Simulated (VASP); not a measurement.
Input of a VASP 6.6.1 run:

File INCAR:

```
PREC = Accurate
ENCUT = 500
EDIFF = 1E-6
ISMEAR = -1
SIGMA = 0.1
LREAL = False
LASPH = True
NELM = 200
ALGO = Normal
ISIF = 2
LWAVE = False
LCHARG = False
MAGMOM = 0 0 0 0 0 0
LORBIT = 11
LSORBIT = True
GGA_COMPAT = False
LORBMOM = True
LMAXMIX = 4
NBANDS = 40
```

The input KPOINTS:

```
regular mesh
0
Gamma
  13 13 8
```

The input POSCAR:

```
Ru
1.0
    2.6775346358      0.0000000000      0.0000000000
   -1.3387673179      2.3188130141      0.0000000000
    0.0000000000      0.0000000000      4.2181251197
Ru
2
Direct
    0.3333333333      0.6666666667      0.2500000000
    0.6666666667      0.3333333333      0.7500000000
```

Potentials or basis: VASP PAW LDA potentials, release 64 (Ru_pv).

Run with:

```sh
$ cat potpaw_LDA.64/Ru_pv/POTCAR > POTCAR
$ mpirun -np 1 vasp_ncl > vasp.out
```

Problem. What does it give for the pressure?

Solution. 1.2 GPa.

Problem. What does it give for the net moment?

Solution. 0.00 μB per cell.

Moments on the atoms (μB; x, y, z):
```
Ru  0.00 0.00 0.00
Ru  0.00 0.00 0.00
```

The LDA single point with spin-orbit coupling behind this (2 atoms in its input) took 2.8 min on one MPI rank of virtual AMD Turin. The host was shared, so the time is rough.
